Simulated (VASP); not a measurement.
# Ga3BAs4 (Cm) in VASP: further runs

Ga3BAs4 is run at these levels: PBEsol; tasks: single point.

Everything below comes from runs of VASP 6.6.1. Logs are shortened: lines on timing, memory, paths and dates and some standing lists are left out, and cuts for length are marked.

## (1) The cell of the first run

It takes space group Cm (No. 8, monoclinic). The conventional cell has a = 12.742 Å, b = 3.833 Å, c = 6.685 Å, α = 90.00°, β = 99.58°, γ = 90.00°. Ga (site symmetry m) has 4 As at 2.39 to 2.44 Å within 3.2 Å. Within 3.2 Å of Ga (site symmetry m) lie 4 As at 2.43 to 2.52 Å. Ga (site symmetry m) has 4 As at 2.39 to 2.44 Å within 3.2 Å. B (site symmetry m) has 4 As at 2.07 to 2.24 Å within 2.7 Å. As (site symmetry m) has 2 B at 2.24 Å and 2 Ga at 2.44 to 2.52 Å within 3.0 Å. Within 3.2 Å of As (site symmetry m) lie 4 Ga at 2.39 to 2.43 Å. As (site symmetry m) has 1 B at 2.11 Å and 3 Ga at 2.44 to 2.46 Å within 2.8 Å. Within 2.7 Å of As (site symmetry m) lie 1 B at 2.07 Å and 3 Ga at 2.40 to 2.41 Å.

## (2) Single point, PBEsol

INCAR

```
PREC = Accurate
ENCUT = 500
EDIFF = 1E-6
ISMEAR = 0
SIGMA = 0.1
LREAL = False
LASPH = True
NELM = 120
ALGO = Normal
ISIF = 2
LWAVE = False
LCHARG = True
GGA = PS
LELF = True
LVHAR = True
NBANDS = 41
GGA_COMPAT = False
```

KPOINTS

```
Automatic mesh
0
Gamma
  6 6 4
```

POSCAR

```
Ga3BAs4
1.0
    0.0000000000      2.7104471181     -2.7104471181
   -2.7365596897     -5.4234589865     -2.7130118684
   -5.4749131265      2.7127548674      2.7127548674
Ga B As
3 1 4
Direct
    0.7538055476      0.5076110952      0.2636343246
    0.0005567431      0.0011134863     -0.0009955106
    0.2463515898      0.4927031796      0.7372058076
    0.5008585925      0.0017171850      0.5042070036
    0.9480444490      0.8960888981      0.3455310399
    0.1939244157      0.3878488313      0.0641632937
    0.4404828612      0.8809657225      0.7797820016
    0.6659758010      0.3319516020      0.5564720396
```

Potentials or basis: VASP PAW PBE potentials, release 64 (Ga_d, B, As).

On the command line:

```
$ cat potpaw_PBE.64/Ga_d/POTCAR potpaw_PBE.64/B/POTCAR potpaw_PBE.64/As/POTCAR > POTCAR
$ mpirun -np 1 vasp_std > vasp.out
```

OUTCAR:

```text
PREC = Accurate
   ENCUT = 500
   EDIFF = 1E-6
   ISMEAR = 0
   LREAL = False
   LASPH = True
   NELM = 120
   ISIF = 2
   GGA = PS

 ion  position               nearest neighbor table
   1  0.754  0.508  0.264-   6 2.39   6 2.39   8 2.41   5 2.44
   2  0.001  0.001  0.999-   6 2.43   7 2.46   7 2.46   5 2.52
   3  0.246  0.493  0.737-   6 2.39   8 2.40   8 2.40   7 2.44
   4  0.501  0.002  0.504-   8 2.07   7 2.11   5 2.24   5 2.24
   5  0.948  0.896  0.346-   4 2.24   4 2.24   1 2.44   2 2.52
   6  0.194  0.388  0.064-   1 2.39   1 2.39   3 2.39   2 2.43
   7  0.440  0.881  0.780-   4 2.11   3 2.44   2 2.46   2 2.46
   8  0.666  0.332  0.556-   4 2.07   3 2.40   3 2.40   1 2.41

  LATTYP: Found a base centered monoclinic cell.
 ALAT       =    12.7420309090
 B/A-ratio  =     0.3008273251
 C/A-ratio  =     0.5246623414
 COS(beta)  =    -0.1664593789

  Lattice vectors:

 A1 = (  -2.7365596897,  -2.7130118684,  -5.4234589865)
 A2 = (  -2.7365596897,  -5.4234589865,  -2.7130118684)
 A3 = (  -5.4749131265,   2.7127548674,   2.7127548674)

Analysis of symmetry for initial positions (statically):
=====================================================================
 Subroutine PRICEL returns:
 Original cell was already a primitive cell.

 Routine SETGRP: Setting up the symmetry group for a
 base centered monoclinic supercell.

 Subroutine GETGRP returns: Found  2 space group operations
 (whereof  2 operations were pure point group operations)
 out of a pool of  4 trial point group operations.

The static configuration has the point symmetry C_1h.

Analysis of symmetry for dynamics (positions and initial velocities):
=====================================================================
 Subroutine PRICEL returns:
 Original cell was already a primitive cell.

 Routine SETGRP: Setting up the symmetry group for a
 base centered monoclinic supercell.

 Subroutine GETGRP returns: Found  2 space group operations
 (whereof  2 operations were pure point group operations)
 out of a pool of  4 trial point group operations.

The dynamic configuration has the point symmetry C_1h.

 Subroutine INISYM returns: Found  2 space group operations
 (whereof  2 operations are pure point group operations),
[... 108 lines left out ...]
   EDIFF  = 0.1E-05   stopping-criterion for ELM
   LREAL  =      F    real-space projection
   EDIFFG = 0.1E-04   stopping-criterion for IOM
   NSW    =      0    number of steps for IOM
   IBRION =     -1    ionic relax: 0-MD 1-quasi-New 2-CG
   NFREE  =      0    steps in history (QN), initial steepest desc. (CG)
   ISIF   =      2    stress and relaxation
   ISYM   =      2    0-nonsym 1-usesym 2-fastsym
   POTIM  = 0.5000    time-step for ionic-motion
   TEBEG  =    0.0;   TEEND  =   0.0 temperature during run
   PSTRESS=    0.0 pullay stress
   NELECT =      62.0000    total number of electrons
   NUPDOWN=      -1.0000    fix difference up-down
   EMIN   =  10.00;   EMAX   =-10.00  energy-range for DOS
   EFERMI =   0.00;   METHOD = LEGACY
   ISMEAR =     0;   SIGMA  =   0.10  broadening in eV -4-tet -1-fermi 0-gaus
   EFERMI_NEDOS =   21; number of points for ismear=-14 and -15
   IALGO  =     38    algorithm
   IMIX   =      4    mixing-type and parameters
     AMIX     =   0.40;   BMIX     =  1.00
     AMIX_MAG =   1.60;   BMIX_MAG =  1.00
  volume/ion in A,a.u.               =      20.12       135.80
  Fermi-wavevector in a.u.,A,eV,Ry     =   1.191091  2.250836 19.302556  1.418698
  Thomas-Fermi vector in A             =   2.327161
   LORBIT       =      0    0 simple, 1 ext, 2 COOP (PROOUT), +10 PAW based schemes
   GGA     = PS    functional components
   LHFCALC =     F    Hartree Fock is set to
   AEXX    =    0.0000 exact exchange contribution
   IVDW    =     0    specifies the selected vdW correction
   LEPSILON=     F    determine dielectric tensor
   LRPA    =     F    only Hartree local field effects (RPA)
 non-spin polarized calculation
 Gauss-broadening in eV      SIGMA  =   0.10
  energy-cutoff  :      500.00
  volume of cell :      160.98
 maximum number of plane-waves:      4109
   NGX = 13   NGY = 25   NGZ = 25

 number of electron      61.9999991 magnetization

 Free energy of the ion-electron system (eV)
  ---------------------------------------------------
  ext. energy  EPLUGINS =         0.00000000
  ---------------------------------------------------
  free energy    TOTEN  =       -38.61263001 eV

  energy without entropy =      -38.61259579  energy(sigma->0) =      -38.61261290

 E-fermi :   4.7522     XC(G=0): -10.0238

 val. band max:        4.5749995363   @ k =   0.0000   0.0000   0.0000
 cond. band min:       4.9298031421   @ k =   0.0000   0.0000   0.0000
 fundamental gap:      0.3548036057
 Fermi energy:         4.7521943720

 k-point     1 :       0.0000    0.0000    0.0000
  band No.  band energies     occupation
      1     -10.6268      2.00000
      2     -10.5715      2.00000
      3     -10.5333      2.00000
      4     -10.5178      2.00000
      5     -10.4897      2.00000
      6     -10.4789      2.00000
[... 1045 lines left out ...]
     40       9.5178      0.00000
     41      10.1348      0.00000

 [... further k-points ...]

------------------------ aborting loop because EDIFF is reached ----------------------------------------

  FORCE on cell =-STRESS in cart. coord.  units (eV):
  Direction    XX          YY          ZZ          XY          YZ          ZX
  --------------------------------------------------------------------------------------
  -------------------------------------------------------------------------------------
  Total        0.2180660      0.2350095      0.2350095      0.0066981      0.0245825      0.0066980
  in kB        2.1702876      2.3389165      2.3389165      0.0666621      0.2446554      0.0666617
  external PRESSURE =       2.2827069 kB  Pullay stress =       0.0000000 kB

 VOLUME and BASIS-vectors are now :
 -----------------------------------------------------------------------------
  energy-cutoff  :      500.00
  volume of cell :      160.98
      direct lattice vectors                 reciprocal lattice vectors
     0.000000000  2.710447118 -2.710447118    -0.045674116  0.138381396 -0.230561423
    -2.736559690 -5.423458987 -2.713011868    -0.091348233 -0.092180028 -0.092180028
    -5.474913126  2.712754867  2.712754867    -0.136992148  0.046074913  0.046074913

 POSITION                                       TOTAL-FORCE (eV/Angst)
 -----------------------------------------------------------------------------------
     -2.83248      0.00532     -2.70513        -0.010604     -0.006727     -0.006727
     -5.47251      2.70552      2.70552         0.000915      0.003695      0.003695
     -5.38445     -0.00457     -0.00457        -0.003524     -0.003849     -0.003849
     -2.76519      2.71603      0.00558         0.036990      0.006872      0.006872
     -4.34395     -1.35294     -4.06338         0.012950      0.001155      0.001155
     -1.41266     -1.40380     -1.40380         0.002079     -0.001303     -0.001303
     -6.68005     -1.46862     -1.46862        -0.017485      0.018288      0.018288
     -3.95504      1.51434     -1.19611        -0.021322     -0.018130     -0.018130
 -----------------------------------------------------------------------------------
    total drift:                                0.000486     -0.000277     -0.000252

  FREE ENERGIE OF THE ION-ELECTRON SYSTEM (eV)
  ---------------------------------------------------
  free  energy   TOTEN  =       -38.6126300095 eV

  energy  without entropy=      -38.6125957878  energy(sigma->0) =      -38.61261290
```

OSZICAR:

```text
N       E                     dE             d eps       ncg     rms          rms(c)
DAV:   1     0.499124413482E+03    0.49912E+03   -0.27203E+04  4224   0.198E+03
DAV:   2     0.384979436056E+02   -0.46063E+03   -0.43705E+03  4126   0.521E+02
DAV:   3    -0.353237451492E+02   -0.73822E+02   -0.70920E+02  4620   0.152E+02
DAV:   4    -0.394342355441E+02   -0.41105E+01   -0.40714E+01  4881   0.374E+01
DAV:   5    -0.395392363676E+02   -0.10500E+00   -0.10484E+00  4700   0.574E+00    0.652E+00
DAV:   6    -0.387525144563E+02    0.78672E+00   -0.12069E+00  5617   0.136E+01    0.362E+00
DAV:   7    -0.386213393220E+02    0.13118E+00   -0.60947E-01  4595   0.384E+00    0.132E+00
DAV:   8    -0.386117859038E+02    0.95534E-02   -0.86886E-02  4949   0.261E+00    0.398E-01
DAV:   9    -0.386123480995E+02   -0.56220E-03   -0.10789E-02  4730   0.133E+00    0.146E-01
DAV:  10    -0.386125097144E+02   -0.16161E-03   -0.26671E-03  4783   0.626E-01    0.601E-02
DAV:  11    -0.386126022127E+02   -0.92498E-04   -0.46235E-04  4850   0.348E-01    0.234E-02
DAV:  12    -0.386126230208E+02   -0.20808E-04   -0.12114E-04  4864   0.123E-01    0.136E-02
DAV:  13    -0.386126287159E+02   -0.56951E-05   -0.26787E-05  4665   0.787E-02    0.548E-03
DAV:  14    -0.386126297417E+02   -0.10258E-05   -0.80355E-06  4648   0.426E-02    0.246E-03
DAV:  15    -0.386126300095E+02   -0.26784E-06   -0.24658E-06  3382   0.179E-02
   1 F= -.38612630E+02 E0= -.38612613E+02  d E =-.342217E-04
```

Run time: 8 min. Hardware: 1 thread of Oxide Virtual Turin-like, shared host; peak memory 0.37 GiB.

Results:

| Quantity | Value |
| --- | --- |
| Free energy | -38.6126 eV |
| Pressure | 0.2 GPa |
| Largest force | 0.038 eV/Å |
| Band gap on the k mesh | 0.35 eV |

Forces in eV/Å, atoms in the order of the input:
```
Ga  -0.011 -0.007 -0.007
Ga   0.001  0.004  0.004
Ga  -0.004 -0.004 -0.004
B    0.037  0.007  0.007
As   0.013  0.001  0.001
As   0.002 -0.001 -0.001
As  -0.017  0.018  0.018
As  -0.021 -0.018 -0.018
```

Levels at points of the mesh, in eV from the valence-band top:
```tsv
k point	band 28	band 29	band 30	band 31	band 32	band 33	band 34	band 35
(0.00, 0.00, 0.00)	-1.20	-0.39	-0.21	0.00	0.35	1.17	1.51	2.22
(0.50, 0.00, 0.00)	-3.36	-3.11	-2.24	-2.03	2.45	2.52	2.88	3.18
(0.00, 0.50, 0.00)	-1.35	-0.83	-0.79	-0.60	0.46	1.04	1.20	1.38
(0.00, 0.00, 0.50)	-1.73	-1.47	-1.37	-1.05	1.14	2.58	2.64	2.78
(0.50, 0.00, 0.50)	-2.73	-2.22	-1.54	-1.41	0.66	1.06	1.10	1.70
(0.00, 0.50, 0.50)	-2.29	-1.98	-1.02	-0.63	0.87	1.95	2.39	2.52
```

Caveat: semilocal functionals underestimate gaps, and a narrow one can read as zero; the PAW data sets were made with another functional, which shifts forces and pressure a little. A k mesh can miss the band edges.

(Part 1 of 2 ends here.)
